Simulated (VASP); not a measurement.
A run of VASP 6.6.1:

INCAR

```
ALGO     = Normal         # electronic algorithm
EDIFF    = 1E-6           # SCF threshold, eV
ENCUT    = 520            # plane-wave cutoff, eV
GGA      = PE             # functional
ISIF     = 2              # what is computed and relaxed
ISMEAR   = 0              # smearing method
LASPH    = True           # aspherical terms in the spheres
LCHARG   = True           # write CHGCAR
LELF     = True           # ELF
LREAL    = False          # projectors in reciprocal space
LVHAR    = True         
LWAVE    = False          # write WAVECAR
NBANDS   = 24             # bands
NELM     = 80             # most SCF steps
PREC     = Accurate       # precision mode
SIGMA    = 0.1            # smearing width, eV
```

File KPOINTS:

```
k-points
0
Gamma
  4 3 4
```

The input POSCAR:

```
Mg12H
1.0
    6.4200000000      0.0000000000      0.0000000000
   -4.8150000000      8.3398250000      0.0000000000
    0.0000000000      0.0000000000      5.2130400000
Mg H
12 1
Direct
    0.0003504190     -0.0001571153      0.0062652235
    0.1720506000      0.2319676225      0.5015679254
   -0.0003984453      0.3334759854     -0.0029243423
    0.1630287193      0.5540322915      0.4991466189
   -0.0012611650      0.6655075889     -0.0017378527
    0.1709721130      0.8838529332      0.5017290734
    0.4998142617     -0.0000742444     -0.0038327968
    0.6672159218      0.2225416574      0.4939698880
    0.5015737165      0.3345713420     -0.0051783833
    0.6683073213      0.5564481327      0.4969501084
    0.4974542428      0.6642080081     -0.0037303758
    0.6561779031      0.8852279692      0.5014038919
    0.0025218718      0.0021099488      0.3971913515
```

Potentials or basis: VASP PAW PBE potentials, release 64 (Mg, H).

Command:

```bash
$ cat potpaw_PBE.64/Mg/POTCAR potpaw_PBE.64/H/POTCAR > POTCAR
$ mpirun -np 1 vasp_std > vasp.out
```

Hardware: 1 thread of AMD EPYC 9755 128-Core Processor (shared host).

Question: Estimate the wall time of this run.

Answer: Run time: 3.8 min on 1 thread of AMD EPYC 9755 128-Core Processor, on a shared host, peak memory 0.39 GiB. Counts: scf iterations 13, k points 26.
